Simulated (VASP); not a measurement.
## MoS2: single point with r2SCAN

The system is MoS2, a slab with vacuum.

```xyz
3
Lattice="3.1839 0.0000 0.0000 -1.5919 2.7573 0.0000 0.0000 0.0000 30.5725" Properties=species:S:1:pos:R:3 pbc="T T T"
Mo    0.0000    1.8382    9.0000
S     1.5919    0.9191   10.5524
S     1.5919    0.9191    7.4476
```

```json
{
 "Program": "VASP 6.6.1",
 "Task": "single point",
 "Functional": "r2SCAN",
 "Potentials or basis": "VASP PAW PBE potentials, release 64 (Mo_sv, S)",
 "Cutoff": "520 eV",
 "k mesh": "12 × 12 × 1",
 "Occupations": "gaussian, width 0.01 eV",
 "Spin": "no spin polarisation"
}
```

| Quantity | Value |
| --- | --- |
| Band gap on the k mesh | 1.69 eV (least direct gap 1.77 eV) |
| Ionisation potential of the upper face | 6.09 eV |

Levels at points of the mesh, in eV from the valence-band top:
```
           k point  band 11  band 12  band 13  band 14  band 15  band 16
(0.00, 0.00, 0.00)    -1.71    -1.71     0.00     2.89     2.89     3.15
(0.50, 0.00, 0.00)    -2.04    -1.17    -0.70     2.32     2.85     4.16
```

It took 10 min on 1 thread of Intel(R) Xeon(R) Platinum 8259CL CPU @ 2.50GHz (Skylake/Cascade Lake), with other jobs on the host, peak memory 0.43 GiB.
